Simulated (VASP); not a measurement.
The system is FeB4.

```
CELL_PARAMETERS angstrom
4.51873 0.00000 0.00000
0.00000 5.27895 0.00000
0.00000 0.00000 3.00553
ATOMIC_POSITIONS crystal
Fe 0.00000 0.00000 0.00000
Fe 0.50000 0.50000 0.50000
B 0.24906 0.31285 0.00000
B 0.75094 0.68715 0.00000
B 0.74906 0.18715 0.50000
B 0.25094 0.81285 0.50000
B 0.33891 0.12690 0.50000
B 0.66109 0.87310 0.50000
B 0.83891 0.37310 0.00000
B 0.16109 0.62690 0.00000
```

* Program: VASP 6.6.1
* Task: relaxation of cell and atoms
* Functional: LDA
* Potentials or basis: VASP PAW LDA potentials, release 64 (Fe, B)
* Cutoff: 600 eV
* k mesh: 8 × 8 × 12
* Occupations: gaussian, width 0.1 eV
* Spin: no spin polarisation

At the start: pressure -11.5 GPa; volume 7.17 Å³/atom.

Problem. How do energy, volume and symmetry change on relaxing?

Solution. Over 13 steps the energy falls by 10.7 meV/atom and the volume is 6.88 Å³/atom (-4.0 %); space group Pnnm (No. 58, to 0.1 Å) before and after.

Step by step:
| step | energy change (eV) | largest force (eV/Å) | pressure (GPa) | volume (Å³) |
| --- | --- | --- | --- | --- |
| 1 | 0.0000 | 0.0425 | -11.53 | 71.69 |
| 2 | 0.0011 | 0.1913 | 12.79 | 66.47 |
| 3 | -0.1009 | 0.0867 | -0.30 | 69.03 |
| 4 | -0.1009 | 0.0884 | 0.00 | 68.97 |
| 5 | -0.1059 | 0.0969 | 0.28 | 68.74 |
| 6 | -0.1062 | 0.0720 | 0.21 | 68.78 |
| 7 | -0.1069 | 0.0371 | -0.11 | 68.84 |
| 8 | -0.1069 | 0.0380 | -0.30 | 68.85 |
| 9 | -0.1071 | 0.0319 | 0.19 | 68.76 |
| 10 | -0.1071 | 0.0318 | 0.20 | 68.76 |
| 11 | -0.1072 | 0.0113 | 0.01 | 68.79 |
| 12 | -0.1072 | 0.0063 | 0.07 | 68.78 |
| 13 | -0.1072 | 0.0025 | -0.04 | 68.81 |

Final structure:
```cif
data_structure
_symmetry_space_group_name_H-M 'P 1'
_symmetry_Int_Tables_number 1
_cell_length_a 4.4363
_cell_length_b 5.2265
_cell_length_c 2.9677
_cell_angle_alpha 90.000
_cell_angle_beta 90.000
_cell_angle_gamma 90.000
_cell_volume 68.81
loop_
_atom_site_label
_atom_site_type_symbol
_atom_site_fract_x
_atom_site_fract_y
_atom_site_fract_z
_atom_site_occupancy
Fe1 Fe 0.00000 0.00000 0.00000 1
Fe2 Fe 0.50000 0.50000 0.50000 1
B1 B 0.25044 0.31261 0.00000 1
B2 B 0.74956 0.68739 0.00000 1
B3 B 0.75044 0.18739 0.50000 1
B4 B 0.24956 0.81261 0.50000 1
B5 B 0.33879 0.12621 0.50000 1
B6 B 0.66121 0.87379 0.50000 1
B7 B 0.83879 0.37379 0.00000 1
B8 B 0.16121 0.62621 0.00000 1
```

Caveat: the run has no spin polarisation.

Timing: the LDA cell relaxation behind this (10 atoms in its input) needed 26 min of wall time on one MPI rank of Intel Xeon Platinum 8259CL (Skylake/Cascade Lake). Command: `mpirun -np 1 vasp_std > vasp.out`. The host was shared, so the time is rough.
